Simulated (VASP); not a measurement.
# Hf3Si4O16 (a cell with a defect) in VASP: a series of runs, part 2 of 2

VASP 6.6.1.

## Step 4: Single point, PBE

INCAR

```
PREC = Accurate
ENCUT = 520
EDIFF = 1E-6
ISMEAR = -1
SIGMA = 0.01
LREAL = F
LASPH = T
NELM = 120
ALGO = Normal
ISIF = 2
LWAVE = F
LCHARG = T
GGA = PE
LELF = T
LVHAR = T
NBANDS = 88
NELECT = 146.0
GGA_COMPAT = F
```

KPOINTS

```
Automatic mesh
0
Gamma
  1 1 1
```

POSCAR

```
Hf3Si4O16
1.0
    6.6465279200      0.0000000000      0.0000000000
    0.0000000000      6.6465279200      0.0000000000
    0.0000000000      0.0000000000      6.0147349600
Hf Si O
3 4 16
Direct
    0.0109932586      0.0051172583      0.0273383617
    0.4033668454      0.4772389491      0.4243314156
    0.5129690330     -0.0044907658      0.7530020907
   -0.0250697811      0.5069353564      0.7707904057
    0.5033337767     -0.0142338979      0.2613800958
    0.0190696558      0.0155584993      0.5024796637
    0.4833380735      0.4976772895     -0.0191138929
    0.0295008164      0.8330454738      0.3280008202
    0.4985415001      0.2954775822      0.8335281660
    0.2051963095      0.5164380623      0.6586333440
    0.7041977490      0.0068345459      0.1165655685
    0.3325924493     -0.0088593625      0.0721228787
    0.8104645109      0.4967729076      0.5814209642
    0.0667619252      0.1997925858      0.3371616561
    0.5251684853      0.7075483706      0.8565030769
    0.2747601488      0.5132243543      0.1295064546
    0.8027526649      0.0168448852      0.6351811053
   -0.0343249893      0.7215129550      0.9075766491
    0.4771628192      0.1710691678      0.4364413424
   -0.0211751160      0.2946413561      0.9131695805
    0.4840746987      0.7990501302      0.4347305438
    0.1917485363     -0.0003538690      0.6988166607
    0.6316194035      0.4723514349      0.1889128960
```

Run with:

```bash
$ cat potpaw_PBE.64/Hf_pv/POTCAR potpaw_PBE.64/Si/POTCAR potpaw_PBE.64/O/POTCAR > POTCAR
$ mpirun -np 1 vasp_gam > vasp.out
```

It took 50 s on 1 thread of Intel Xeon 8259CL, shared host; peak memory 0.29 GiB.

The run converged. Its results:

| Property | Result |
| --- | --- |
| Free energy | -175.9894 eV |
| Largest force | 0.861 eV/Å |

Forces on the atoms (eV/Å):
```
Hf   0.010 -0.005  0.082
Hf   0.754  0.345  0.155
Hf  -0.035  0.034  0.009
Si  -0.190  0.002 -0.003
Si   0.010  0.050 -0.028
Si  -0.047 -0.015  0.062
Si   0.159 -0.015  0.031
O   -0.050 -0.055 -0.125
O   -0.114 -0.118 -0.152
O   -0.233 -0.092 -0.420
O    0.114 -0.013 -0.197
O   -0.133 -0.007 -0.111
O   -0.841  0.003  0.188
O   -0.118  0.010 -0.111
O   -0.161  0.152 -0.187
O    0.316 -0.177  0.337
O   -0.173 -0.062  0.122
O    0.074  0.139  0.131
O    0.036  0.131  0.066
O    0.059 -0.191  0.039
O    0.027 -0.128  0.022
O    0.120 -0.033  0.070
O    0.418  0.043  0.020
```

Levels at points of the mesh, in eV from the Fermi level:
| k point | band 71 | band 72 | band 73 | band 74 | band 75 | band 76 |
| --- | --- | --- | --- | --- | --- | --- |
| (0.00, 0.00, 0.00) | -1.45 | -0.67 | -0.35 | 3.26 | 3.44 | 3.51 |

Caveat: the k points lie up to 1.04 Å⁻¹ apart, too coarse for converged energies, forces and pressures; the cell carries a net charge on a neutralising background, which shifts energy and pressure; the cell is charged against a uniform background, so pressure and absolute levels hang on convention; spin-orbit coupling is left out, which moves the levels of the heavy elements.

## Step 5: Single point, PBE, collinear spin

INCAR

```
SYSTEM = Hf3Si4O16
PREC = Accurate ; ENCUT = 520
EDIFF = 1E-6 ; ISMEAR = -1
SIGMA = 0.01 ; LREAL = .False.
LASPH = .True. ; NELM = 200
ALGO = Normal ; ISIF = 2
LWAVE = .False. ; LCHARG = .False.
ISPIN = 2 ; MAGMOM = 0 -0.01 0 0 0 0 0 0.06 0.04 0.24 0 0 0 0.07 0.04 0.24 0 0.04 0.07 0.04 0.06 0 0
LORBIT = 11 ; NUPDOWN = 1.0
LMAXMIX = 4 ; GGA = PE
NBANDS = 92 ; NELECT = 145.0
GGA_COMPAT = .False.
```

KPOINTS

```
regular mesh
0
Gamma
  1 1 1
  0 0 0
```

POSCAR

```
Hf3Si4O16
1.0
    6.6465279200      0.0000000000      0.0000000000
    0.0000000000      6.6465279200      0.0000000000
    0.0000000000      0.0000000000      6.0147349600
Hf Si O
3 4 16
Direct
    0.0068261204      0.0031413394      0.0100105824
   -0.1272366580      0.5241494570      0.3613948103
    0.5084396004     -0.0040977786      0.7275675535
   -0.0093731646      0.5011670815      0.7878525041
    0.5142293903     -0.0113439680      0.2529539556
    0.0001731731      0.0123140986      0.4966802394
    0.4978188672      0.4940865426     -0.0334722978
   -0.0315385721      0.8227465627      0.3246164649
    0.4605044975      0.2790849632      0.8486862736
    0.1217226512      0.5144239280      0.5610172389
    0.6837843841     -0.0015815776      0.0550832251
    0.2964826183     -0.0099414312      0.1299360662
    0.7656319301      0.4968040516      0.6616369676
   -0.0296300568      0.2005022797      0.3251943790
    0.4656437221      0.7097116053      0.8475118245
    0.3333946726      0.4961945605      0.1687071844
    0.8306407596      0.0030689708      0.6892433378
    0.0199872778      0.7070694740      0.9233098444
    0.5397854403      0.1707019084      0.4287994429
    0.0332847470      0.2890441480      0.9048159289
    0.5581417914      0.7997082182      0.4184049699
    0.2074292046     -0.0039682373      0.6304605315
    0.7162172577      0.4878565228      0.0899326410
```

Potentials or basis: VASP PAW PBE potentials, release 64 (Hf_pv, Si, O).

Run with:

```bash
$ cat potpaw_PBE.64/Hf_pv/POTCAR potpaw_PBE.64/Si/POTCAR potpaw_PBE.64/O/POTCAR > POTCAR
$ mpirun -np 1 vasp_gam > vasp.out
```

OUTCAR:

```text
SYSTEM = Hf3Si4O16
   PREC = Accurate
   ENCUT = 520
   EDIFF = 1E-6
   ISMEAR = -1
   LREAL = .False.
   LASPH = .True.
   NELM = 200
   ISIF = 2
   ISPIN = 2
   LORBIT = 11
   NUPDOWN = 1.0
   GGA = PE
   NELECT = 145.0

 ion  position               nearest neighbor table
   1  0.007  0.003  0.010-  20 2.01  18 2.04  12 2.06  11 2.16   8 2.25  17 2.26  14 2.32  22 2.64
                             6 2.93   6 3.09   3 3.72   3 3.74
   2  0.873  0.524  0.361-  13 1.95  23 1.95  10 2.05   8 2.10  14 2.26   4 2.69  21 2.80   7 3.45
                             6 3.45
   3  0.508  0.996  0.728-   9 2.04  15 2.05  22 2.08  19 2.15  17 2.15  11 2.29  21 2.30  12 2.80
                             5 2.86   5 3.16   1 3.72   1 3.74
   4  0.991  0.501  0.788-  20 1.60  18 1.60  10 1.62  13 1.68   2 2.69
   5  0.514  0.989  0.253-  19 1.62  12 1.63  21 1.63  11 1.64   3 2.86   3 3.16
   6  0.000  0.012  0.497-  22 1.60  17 1.62  14 1.63   8 1.64   1 2.93   1 3.09   2 3.45
   7  0.498  0.494  0.967-   9 1.61  15 1.62  23 1.63  16 1.64  13 2.56   2 3.45
   8  0.968  0.823  0.325-   6 1.64   2 2.10   1 2.25
   9  0.461  0.279  0.849-   7 1.61   3 2.04
  10  0.122  0.514  0.561-   4 1.62   2 2.05
  11  0.684  0.998  0.055-   5 1.64   1 2.16   3 2.29
  12  0.296  0.990  0.130-   5 1.63   1 2.06   3 2.80
  13  0.766  0.497  0.662-   4 1.68   2 1.95   7 2.56
  14  0.970  0.201  0.325-   6 1.63   2 2.26   1 2.32
  15  0.466  0.710  0.848-   7 1.62   3 2.05
  16  0.333  0.496  0.169-   7 1.64
  17  0.831  0.003  0.689-   6 1.62   3 2.15   1 2.26
  18  0.020  0.707  0.923-   4 1.60   1 2.04
  19  0.540  0.171  0.429-   5 1.62   3 2.15
  20  0.033  0.289  0.905-   4 1.60   1 2.01
  21  0.558  0.800  0.418-   5 1.63   3 2.30   2 2.80
  22  0.207  0.996  0.630-   6 1.60   3 2.08   1 2.64
  23  0.716  0.488  0.090-   7 1.63   2 1.95

  LATTYP: Found a simple tetragonal cell.
 ALAT       =     6.6465279200
 C/A-ratio  =     0.9049439094

  Lattice vectors:

 A1 = (   6.6465279200,   0.0000000000,   0.0000000000)
 A2 = (   0.0000000000,   6.6465279200,   0.0000000000)
[... 302 lines left out ...]
     84       9.4750      0.00000
 Fermi energy:         3.0288110980

 spin component 2

 k-point     1 :       0.0000    0.0000    0.0000
  band No.  band energies     occupation
      1     -27.6677      1.00000
      2     -27.5366      1.00000
      3     -27.4981      1.00000
      4     -27.4896      1.00000
      5     -27.4457      1.00000
      6     -27.4129      1.00000
[... 76 lines left out ...]
     83       9.0580      0.00000
     84       9.4778      0.00000
 [bands above 84 left out]

------------------------ aborting loop because EDIFF is reached ----------------------------------------

  FORCE on cell =-STRESS in cart. coord.  units (eV):
  Direction    XX          YY          ZZ          XY          YZ          ZX
  --------------------------------------------------------------------------------------
  -------------------------------------------------------------------------------------
  Total       33.5800346     22.9137090     42.7854587      2.1864444      0.5148875     -2.7841156
  in kB      202.4815981    138.1655642    257.9886576     13.1838686      3.1046793    -16.7877190
  external PRESSURE =     199.5452733 kB  Pullay stress =       0.0000000 kB

 VOLUME and BASIS-vectors are now :
 -----------------------------------------------------------------------------
  energy-cutoff  :      520.00
  volume of cell :      265.71
      direct lattice vectors                 reciprocal lattice vectors
     6.646527920  0.000000000  0.000000000     0.150454495  0.000000000  0.000000000
     0.000000000  6.646527920  0.000000000     0.000000000  0.150454495  0.000000000
     0.000000000  0.000000000  6.014734960     0.000000000  0.000000000  0.166258365

 POSITION                                       TOTAL-FORCE (eV/Angst)
 -----------------------------------------------------------------------------------
      0.04537      0.02088      0.06021         0.013053     -0.007593      0.004252
      5.80085      3.48377      2.17369         0.352189     -0.107138     -0.022105
      3.37936      6.61929      4.37613        -0.005316      0.015406     -0.067793
      6.58423      3.33102      4.73872         0.087531      0.012290     -0.031398
      3.41784      6.57113      1.52145        -0.019949     -0.040948     -0.050124
      0.00115      0.08185      2.98740         0.030259      0.037251     -0.001886
[... 15 lines left out ...]
      1.37868      6.62015      3.79205         0.158967      0.013858      0.122580
      4.76036      3.24255      0.54092        -0.088594      0.031819      0.248883
 -----------------------------------------------------------------------------------
    total drift:                               -0.000208     -0.000970      0.000466

  FREE ENERGIE OF THE ION-ELECTRON SYSTEM (eV)
  ---------------------------------------------------
  free  energy   TOTEN  =      -179.1786533817 eV

  energy  without entropy=     -179.1786533817  energy(sigma->0) =     -179.17865338

 total charge

# of ion       s       p       d       tot
------------------------------------------
    1        0.285   6.654   1.519   8.458
    2        0.304   6.657   1.639   8.599
    3        0.289   6.644   1.499   8.432
    4        0.666   1.062   0.000   1.728
    5        0.679   1.056   0.000   1.736
    6        0.675   1.052   0.000   1.727
[... 15 lines left out ...]
   22        1.548   3.654   0.000   5.202
   23        1.564   3.656   0.000   5.219
--------------------------------------------------
tot         28.546  81.897   4.657 115.100

 magnetization (x)

# of ion       s       p       d       tot
------------------------------------------
    1       -0.000  -0.000  -0.001  -0.001
    2       -0.000   0.000  -0.001  -0.001
    3       -0.001   0.006  -0.006  -0.001
    4       -0.000  -0.000   0.000  -0.000
    5       -0.001  -0.001   0.000  -0.002
    6       -0.000  -0.000   0.000  -0.000
[... 15 lines left out ...]
   22       -0.000   0.001   0.000   0.001
   23       -0.000   0.000   0.000  -0.000
--------------------------------------------------
tot          0.007   0.833  -0.008   0.832
```

OSZICAR:

```text
N       E                     dE             d eps       ncg     rms          rms(c)
DAV:   1     0.134404163282E+04    0.13440E+04   -0.92497E+04   368   0.161E+03
DAV:   2    -0.114050973816E+03   -0.14581E+04   -0.14001E+04   476   0.417E+02
DAV:   3    -0.211533934487E+03   -0.97483E+02   -0.95818E+02   424   0.106E+02
DAV:   4    -0.213332005191E+03   -0.17981E+01   -0.17909E+01   456   0.158E+01
DAV:   5    -0.213366445427E+03   -0.34440E-01   -0.34360E-01   432   0.206E+00    0.102E+02
DAV:   6    -0.179099456282E+03    0.34267E+02   -0.14576E+02   424   0.405E+01    0.792E+01
DAV:   7    -0.179093556977E+03    0.58993E-02   -0.75519E+00   440   0.106E+01    0.509E+01
DAV:   8    -0.179576631698E+03   -0.48307E+00   -0.33999E+00   416   0.813E+00    0.133E+01
DAV:   9    -0.179135070187E+03    0.44156E+00   -0.23618E+00   432   0.612E+00    0.289E+00
DAV:  10    -0.179196050270E+03   -0.60980E-01   -0.27002E-01   416   0.179E+00    0.210E+00
DAV:  11    -0.179175443833E+03    0.20606E-01   -0.55744E-02   416   0.112E+00    0.106E+00
DAV:  12    -0.179178238997E+03   -0.27952E-02   -0.14246E-02   416   0.417E-01    0.677E-01
DAV:  13    -0.179178585449E+03   -0.34645E-03   -0.15223E-03   456   0.194E-01    0.203E-01
DAV:  14    -0.179178611757E+03   -0.26308E-04   -0.44978E-04   448   0.952E-02    0.908E-02
DAV:  15    -0.179178646188E+03   -0.34431E-04   -0.24168E-04   424   0.620E-02    0.533E-02
DAV:  16    -0.179178649528E+03   -0.33400E-05   -0.46069E-05   408   0.314E-02    0.217E-02
DAV:  17    -0.179178652670E+03   -0.31416E-05   -0.98337E-06   400   0.114E-02    0.184E-02
DAV:  18    -0.179178653382E+03   -0.71203E-06   -0.47978E-06   336   0.839E-03
   1 F= -.17917865E+03 E0= -.17917865E+03  d E =-.147097E-12  mag=     1.0000
```

Run time: 83 s. Hardware: 1 thread of Intel Xeon 8259CL, shared host; peak memory 0.39 GiB.

Results:

- Free energy: -179.1787 eV
- Largest force: 0.414 eV/Å
- Net moment: 1.00 μB per cell
- Site moments: Hf -0.00; Si -0.00, -0.01 (each value once); O -0.00, +0.08, +0.00, +0.07, +0.53, +0.01, +0.06 (each value once) μB
- Valence electrons inside the program's atomic spheres: Hf 8.46, 8.60, 8.43; Si 1.73, 1.74, 1.72 (each value once); O 5.21, 5.17, 5.19, 5.16, 4.98, 5.20, 5.14, 5.11, 5.22 (each value once)

Forces in eV/Å, atoms in the order of the input:
```
Hf   0.013 -0.008  0.004
Hf   0.352 -0.107 -0.022
Hf  -0.005  0.015 -0.068
Si   0.088  0.012 -0.031
Si  -0.020 -0.041 -0.050
Si   0.030  0.037 -0.002
Si  -0.098  0.010 -0.007
O    0.006 -0.082 -0.076
O    0.039 -0.178 -0.134
O    0.118  0.023 -0.092
O    0.104  0.003 -0.119
O   -0.166  0.021 -0.084
O    0.129  0.055 -0.184
O   -0.026  0.134 -0.052
O    0.011  0.174 -0.082
O   -0.411 -0.039 -0.032
O   -0.108  0.006  0.129
O   -0.073  0.165  0.161
O   -0.011 -0.020  0.132
O   -0.067 -0.162  0.160
O    0.024 -0.064  0.077
O    0.159  0.014  0.123
O   -0.089  0.032  0.249
```

Caveat: the k points lie up to 1.04 Å⁻¹ apart, too coarse for converged energies, forces and pressures; the cell carries a net charge on a neutralising background, which shifts energy and pressure; the cell is charged against a uniform background, so pressure and absolute levels hang on convention; spin-orbit coupling is left out, which moves the levels of the heavy elements; the total moment is fixed, so each spin has its own Fermi level and the state may be an excited one.
